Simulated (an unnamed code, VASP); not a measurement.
# V in VASP and in the unnamed code

INCAR

```
SYSTEM = V
ALGO = Fast
EDIFF = 1E-6
ENCUT = 520
GGA = PE
ISIF = 2
ISMEAR = -1
ISPIN = 2
LASPH = .True.
LCHARG = .False.
LMAXMIX = 4
LORBIT = 11
LREAL = .False.
LWAVE = .False.
MAGMOM = 2
NBANDS = 16
NELM = 150
PREC = Accurate
SIGMA = 0.05
```

KPOINTS

```
k-points
0
Gamma
  11 12 13
  0 0 0
```

The input POSCAR:

```
V
1.0
   -1.4047360326      1.6733789900      1.6802551773
    1.5344925415     -1.5205068387      1.6571395350
    1.2975040760      1.4132748821     -1.5273830260
V
1
Direct
    0.0000000000      0.0000000000      0.0000000000
```

input.yaml

```yaml
crystal:
  lattice:
    - [-1.4047360326, 1.67337899, 1.6802551773]
    - [1.5344925415, -1.5205068387, 1.657139535]
    - [1.297504076, 1.4132748821, -1.527383026]
  atoms:
    - { symbol: V, position: [0.0, 0.0, 0.0], spin: 2.0 }
kpoints:
  mp_grid: { grid: [11, 12, 13] }
scf:
  occupations: { method: fermi_dirac, width: 0.05 }
hamiltonian:
  xc: pbe
  pseudopotentials: { kind: all_electron, lapw: { basis_error: 0.0005 } }
magnetization:
  spin_polarized: true
output:
  forces: true
  stress: true
  eigenvalues: true
```

Change from the starting cell: volume scaled by 1.06.

Alike in both runs: task single point; functional PBE; k mesh 11 × 12 × 13; occupations fermi-dirac, width 0.05 eV; collinear spin.

|  | VASP | unnamed code |
| --- | --- | --- |
| version | VASP 6.6.1 | unnamed code |
| potentials or method | VASP PAW PBE potentials, release 64 (V_sv), cutoff 520 eV | all-electron LAPW, scalar-relativistic |

VASP gave:

```
gap on the k mesh at the Fermi level (eV)                     : none
pressure (GPa)                                                : -10.1
traceless stress, the component that is largest in VASP (GPa) : 7.18
net moment per atom (μB)                                      : 0.00
```

Task: Which values does the unnamed code return?

Result: gap on the k mesh at the Fermi level (eV): none; pressure (GPa): -10.3; traceless stress, the component that is largest in VASP (GPa): 7.19; net moment per atom (μB): 0.00.

A gap of «none» marks a metal or a gap that the smearing closes. The unnamed code ran all-electron here, and VASP with PAW potentials.

How long it took:

- unnamed code: 62 s of wall time on 2 threads of an Arm Neoverse V2, started by `dft run input.yaml --threads 2 --pin off --max-ram 6144MiB --backend cpu --events-out ev --progress --plain --runs-dir out`.

Each time is that of a single run on a shared host, so it is rough. A run may also have computed things that aren't shown. The unnamed code was a development build.
